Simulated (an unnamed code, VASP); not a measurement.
**Two plane-wave programs on Au**

```
CELL_PARAMETERS angstrom
0.00000 1.96781 1.96781
1.96781 0.00000 1.96781
1.96781 1.96781 0.00000
ATOMIC_POSITIONS crystal
Au 0.00000 0.00000 0.00000
```

Alike in both runs: task relaxation of cell and atoms; functional PBE; k mesh 14 × 14 × 14; occupations fermi-dirac, width 0.03 eV; no spin polarisation.

|  | VASP | unnamed code |
| --- | --- | --- |
| version | VASP 6.6.1 | unnamed code |
| potentials or method | VASP PAW PBE potentials, release 64 (Au) | PAW with the unnamed code's default frozen-core files, scalar-relativistic |
| plane-wave cutoff (eV) | 600 | 420 |
| valence electrons in the cell | 11 | 19 |

```csv
,VASP,unnamed code,unnamed code less VASP
relaxed volume (Å³/atom),17.92,17.95,+0.029
relaxed cell length with the largest relative difference (Å),2.938,2.939,+0.0016
```

VASP's potentials hold 11 valence electrons a cell and the unnamed code's 19, so a difference there can come from the potentials and not from the codes.

Neither program's run includes spin-orbit coupling. Noted on VASP's run: the volume moved by over 15 %.

Cost of the runs:

|  | VASP | unnamed code |
| --- | --- | --- |
| wall time | not given | 4.8 s |
| run on | 1 core | 1 thread |
| processor | Intel Xeon 6975P-C | not recorded |
| launch command | `mpirun -np 1 vasp_std > vasp.out` | `dft run input.yaml --threads 1 --pin off --max-ram 2048MiB --backend cpu --events-out ev --progress --plain --runs-dir out` |

Each time is that of a single run on a host shared with other jobs, which can slow it. The unnamed code's time covers its whole relaxation, of 5 steps. The unnamed code was a development build.
